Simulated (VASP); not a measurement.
Wanted: the native input for a VASP 6.6.1 run.

| Quantity | Value |
| --- | --- |
| Task | single point |
| Functional | PBE |
| Potentials or basis | VASP PAW PBE potentials, release 64 (Y_sv, Hf_pv, Ge_d) |
| Cutoff | 520 eV |
| k mesh | 3 × 3 × 6 |
| Occupations | gaussian, width 0.1 eV |
| Spin | no spin polarisation |
| Dipole correction | no |
| Further INCAR settings | ALGO = Normal; EDIFF = 1e-07; NBANDS = 46 |

The structure of YHf2Ge3 lies in POSCAR:

```
YHf2Ge3
1.0
    6.2624405900      0.0000000000      0.0000000000
   -3.1312202900      5.4234326400      0.0000000000
    0.0000000000      0.0000000000      3.4303815100
Y Hf Ge
1 2 3
Direct
    0.0000000000      0.0000000000      0.0000000000
    0.3333333300      0.6666666700      0.0000000000
    0.6666666700      0.3333333300      0.0000000000
    0.5000000000      0.0000000000      0.5000000000
    0.5000000000      0.5000000000      0.5000000000
    0.0000000000      0.5000000000      0.5000000000
```

The cell was generated, and may not be a known phase.

One way to write it, as run:

INCAR

```
SYSTEM = YHf2Ge3
  PREC = Accurate
  ENCUT = 520
  EDIFF = 1E-7
  ISMEAR = 0
  SIGMA = 0.1
  LREAL = .False.
  LASPH = .True.
  NELM = 100
  ALGO = Normal
  ISIF = 2
  LWAVE = .False.
  LCHARG = .False.
  GGA = PE
  NBANDS = 46
```

KPOINTS

```
Automatic mesh
0
Gamma
  3 3 6
  0 0 0
```

Potentials or basis: VASP PAW PBE potentials, release 64 (Y_sv, Hf_pv, Ge_d).

Run with:

```console
$ cat potpaw_PBE.64/Y_sv/POTCAR potpaw_PBE.64/Hf_pv/POTCAR potpaw_PBE.64/Ge_d/POTCAR > POTCAR
$ mpirun -np 1 vasp_std > vasp.out
```

Results of the run:

```yaml
Pressure: 24.5 GPa
Band_gap_on_the_k_mesh: zero (an odd number of electrons rules out a gap without spin polarisation)
```

Caveat: the k points lie up to 0.39 Å⁻¹ apart, too coarse for converged energies and pressures of a metal; spin-orbit coupling is left out, which moves the levels of the heavy elements; an odd number of electrons without spin polarisation forces a metal; a magnetic or distorted state may lie lower.

It took 2.8 min on 1 thread of Intel Xeon 8259CL (shared host), peak memory 0.28 GiB.
